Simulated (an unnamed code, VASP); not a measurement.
# Two plane-wave programs on Zn

POSCAR

```
Zn
1.0
   14.0000000000      0.0000000000      0.0000000000
    0.0000000000     14.4000000000      0.0000000000
    0.0000000000      0.0000000000     14.8000000000
Zn
1
Direct
    0.5000000000      0.5000000000      0.5000000000
```

INCAR.step1

```
SYSTEM = Zn
PREC = Accurate ; ENCUT = 500
ISMEAR = -1 ; SIGMA = 0.01
LREAL = .False. ; LASPH = .True.
NELM = 200 ; ISPIN = 2
MAGMOM = 0.01 ; NBANDS = 16
ISYM = 0 ; GGA = PE
ALGO = Normal ; EDIFF = 1E-5
LWAVE = .True. ; LCHARG = .False.
GGA_COMPAT = .False.
```

The input INCAR.step2:

```
SYSTEM = Zn
PREC = Accurate ; ENCUT = 500
EDIFF = 1E-6 ; ISMEAR = -1
SIGMA = 0.01 ; LREAL = .False.
LASPH = .True. ; NELM = 200
ALGO = Normal ; ISIF = 2
LWAVE = .False. ; LCHARG = .True.
ISPIN = 2 ; MAGMOM = 0.01
LORBIT = 11 ; METAGGA = R2SCAN
LMIXTAU = .True. ; LELF = .True.
LVHAR = .True. ; NBANDS = 16
ISYM = 0 ; ISTART = 1
GGA_COMPAT = .False.
```

Contents of KPOINTS:

```
Automatic mesh
0
Gamma
  1 1 1
  0 0 0
```

Input for the unnamed code:

```yaml
crystal:
  lattice:
    - [14.0, 0.0, 0.0]
    - [0.0, 14.4, 0.0]
    - [0.0, 0.0, 14.8]
  atoms:
    - { symbol: Zn, position: [0.5, 0.5, 0.5], spin: 0.01 }
  symmetry: { detect: false, time_reversal: true }
hamiltonian:
  xc: r2scan
  pseudopotentials:
    kind: paw
    paw:
      Zn: "pseudopotentials/Zn.paw"
basis:
  ecutwfc: 500
  fft_grid_basis: typed
kpoints:
  mp_grid: { grid: [1, 1, 1], shift: [0, 0, 0] }
magnetization:
  spin_polarized: true
scf:
  occupations: { method: fermi_dirac, width: 0.01 }
```

Alike in both runs: task single point; functional r2SCAN; k mesh 1 × 1 × 1; occupations fermi-dirac, width 0.01 eV; collinear spin.

```csv
,VASP,unnamed code
version,VASP 6.6.1,unnamed code
potentials or method,"VASP PAW PBE potentials, release 64 (Zn)","plane waves (500 eV) with PAW, scalar-relativistic"
plane-wave cutoff (eV),500,500
valence electrons in the cell,12,12
```

```tsv
	VASP	unnamed code	unnamed code less VASP
gap on the k mesh at the Fermi level (eV)	5.39	5.50	+0.108
net moment per atom (μB)	0.00	0.00	0.000
```

VASP's potentials were made for PBE, not for r2SCAN. The functional is the same, so the differences come from potentials, cutoffs and numerics. The unnamed code's warnings: close curvature not read, seeded moment not kept, stability check not made.
